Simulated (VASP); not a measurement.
Wanted: the native input for a VASP 6.6.1 run.

| Quantity | Value |
| --- | --- |
| Task | single point |
| Functional | r2SCAN |
| Potentials or basis | VASP PAW PBE potentials, release 64 (Mg_sv, O) |
| Cutoff | 920 eV |
| k mesh | 9 × 9 × 4 |
| Occupations | gaussian, width 0.01 eV |
| Spin | no spin polarisation |
| Dipole correction | no |
| Further INCAR settings | ALGO = Normal; EDIFF = 1e-06; NBANDS = 24 |

The system is MgO.

```
CELL_PARAMETERS angstrom
3.22109 0.00000 0.00000
-1.61055 2.78955 0.00000
0.00000 0.00000 4.93160
ATOMIC_POSITIONS crystal
Mg 0.33333 0.66667 0.99016
Mg 0.66667 0.33333 0.49016
O 0.33333 0.66667 0.38484
O 0.66667 0.33333 0.88484
```

These files were run (other wordings do the same):

POSCAR

```
MgO
1.0
    3.2210918786      0.0000000001      0.0000000000
   -1.6105459393      2.7895473948      0.0000000000
    0.0000000000      0.0000000000      4.9315954025
Mg O
2 2
Direct
    0.3333333333      0.6666666667     -0.0098385153
    0.6666666667      0.3333333333      0.4901614847
    0.3333333333      0.6666666667      0.3848385153
    0.6666666667      0.3333333333      0.8848385153
```

INCAR.step1

```
SYSTEM = MgO
PREC     = Accurate       ! precision mode
ENCUT    = 920            ! plane-wave cutoff, eV
ISMEAR   = 0              ! smearing method
SIGMA    = 0.01           ! smearing width, eV
LREAL    = .FALSE.        ! projectors in reciprocal space
LASPH    = .TRUE.         ! aspherical terms in the spheres
NELM     = 120            ! most SCF steps
NBANDS   = 24             ! bands
GGA      = PE             ! functional
ALGO     = Normal         ! electronic algorithm
EDIFF    = 1E-5           ! SCF threshold, eV
LWAVE    = .TRUE.         ! write WAVECAR
LCHARG   = .FALSE.        ! write CHGCAR
GGA_COMPAT= .FALSE.
```

INCAR.step2

```
SYSTEM = MgO
PREC     = Accurate       ! precision mode
ENCUT    = 920            ! plane-wave cutoff, eV
EDIFF    = 1E-6           ! SCF threshold, eV
ISMEAR   = 0              ! smearing method
SIGMA    = 0.01           ! smearing width, eV
LREAL    = .FALSE.        ! projectors in reciprocal space
LASPH    = .TRUE.         ! aspherical terms in the spheres
NELM     = 120            ! most SCF steps
ALGO     = Normal         ! electronic algorithm
ISIF     = 2              ! what is computed and relaxed
LWAVE    = .FALSE.        ! write WAVECAR
LCHARG   = .FALSE.        ! write CHGCAR
METAGGA  = R2SCAN         ! meta-GGA
LMIXTAU  = .TRUE.       
NBANDS   = 24             ! bands
ISTART   = 1            
GGA_COMPAT= .FALSE.
```

KPOINTS

```
Automatic mesh
0
G
  9 9 4
  0 0 0
```

Potentials or basis: VASP PAW PBE potentials, release 64 (Mg_sv, O).

Command:

```sh
$ cat potpaw_PBE.64/Mg_sv/POTCAR potpaw_PBE.64/O/POTCAR > POTCAR
$ cp INCAR.step1 INCAR
$ mpirun -np 1 vasp_std > vasp.out
$ cp INCAR.step2 INCAR
$ mpirun -np 1 vasp_std > vasp.out
```

It gave:

```yaml
Pressure: 9.5 GPa
Largest_force: 0.074 eV/Å
Band_gap_on_the_k_mesh: 4.59 eV
```

Caveat: the cell stands under pressure; the structure was generated, so it needn't be the stable form of MgO; the PAW data sets were made with another functional, which shifts forces and pressure a little.

Run time: 2.1 min on 1 thread of Intel(R) Xeon(R) 6975P-C (Granite Rapids) (shared host), peak memory 0.26 GiB.
